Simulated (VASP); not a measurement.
Cr:

```
CELL_PARAMETERS angstrom
0.00000 1.80000 1.80000
1.80000 0.00000 1.80000
1.80000 1.80000 0.00000
ATOMIC_POSITIONS crystal
Cr 0.00000 0.00000 0.00000
```

```yaml
Program: VASP 6.6.1
Task: relaxation of cell and atoms
Functional: PBE
Potentials_or_basis: VASP PAW PBE potentials, release 64 (Cr_pv)
Cutoff: 600 eV
k_mesh: 20 × 20 × 20
Occupations: gaussian, width 0.1 eV
Spin: no spin polarisation
```

At the start: pressure 4.0 GPa; volume 11.66 Å³/atom.

Question: Where does the relaxation end?

Answer: Over 3 steps the energy falls by 2.3 meV/atom and the volume is 11.86 Å³/atom (+1.6 %); space group Fm-3m (No. 225, to 0.05 Å).

The path:
```csv
step,energy change (eV),largest force (eV/Å),pressure (GPa),volume (Å³)
1,0.0000,0.0000,3.99,11.66
2,0.0034,0.0000,-5.77,12.16
3,-0.0023,0.0000,-0.02,11.86
```

Final structure:
```
Cr
1.0
     0.00000    1.80977    1.80977
     1.80977    0.00000    1.80977
     1.80977    1.80977    0.00000
Cr
1
Cartesian
  0.0000 0.0000 0.0000
```

Caveat: the run has no spin polarisation.

Run time: the PBE cell relaxation behind this needed 73 s of wall time on one MPI rank of Intel Xeon 8259CL. Command: `mpirun -np 1 vasp_std > vasp.out`. The host was shared with other jobs, which can slow a run.
